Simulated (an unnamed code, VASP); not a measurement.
## Two plane-wave programs on Ta

```
Ta
1.0
    -1.65939    1.65939   -1.65939
    -1.65939   -1.65939    1.65939
     0.00000    8.75890    8.75890
Ta
4
Direct
  0.00000 0.00000 0.66308
  0.50000 0.50000 0.09473
  0.00000 0.00000 0.28418
  0.50000 0.50000 0.47363
```

Alike in both runs: task single point; functional PBE; k mesh 22 × 22 × 7; occupations gaussian, width 0.15 eV; no spin polarisation.

|  | VASP | unnamed code |
| --- | --- | --- |
| version | VASP 6.6.1 | unnamed code |
| potentials or method | VASP PAW PBE potentials, release 64 (Ta_pv) | scalar-relativistic, plane waves, PAW |
| plane-wave cutoff (eV) | 500 | 420 |
| valence electrons in the cell | 44 | 52 |

VASP gave:

```
gap on the k mesh at the Fermi level (eV)                     : none
pressure (GPa)                                                : -6.3
traceless stress, the component that is largest in VASP (GPa) : 0.92
rms of the force components (eV/Å)                            : 0.185
```

Task: Which values does the unnamed code return?

Result: gap on the k mesh at the Fermi level (eV): none; pressure (GPa): -6.3; traceless stress, the component that is largest in VASP (GPa): 0.94; rms of the force components (eV/Å): 0.182.

Atom by atom the forces differ by 0.003 eV/Å (rms over components). A gap of «none» marks a metal or a gap that the smearing closes. VASP's potentials hold 44 valence electrons a cell and the unnamed code's 52, so a difference there can come from the potentials and not from the codes.

Neither program's run includes spin-orbit coupling.

Cost of the runs:

- unnamed code: 80 s of wall time on 2 threads of an Intel Xeon at 2.5 GHz (Skylake/Cascade Lake), started by `dft run input.yaml --threads 2 --pin off --max-ram 5120MiB --backend cpu --events-out ev --progress --plain --runs-dir out`.

Each time is that of a single run on a shared host, so it is rough. A time includes anything else that the run computed. The unnamed code was a development build.
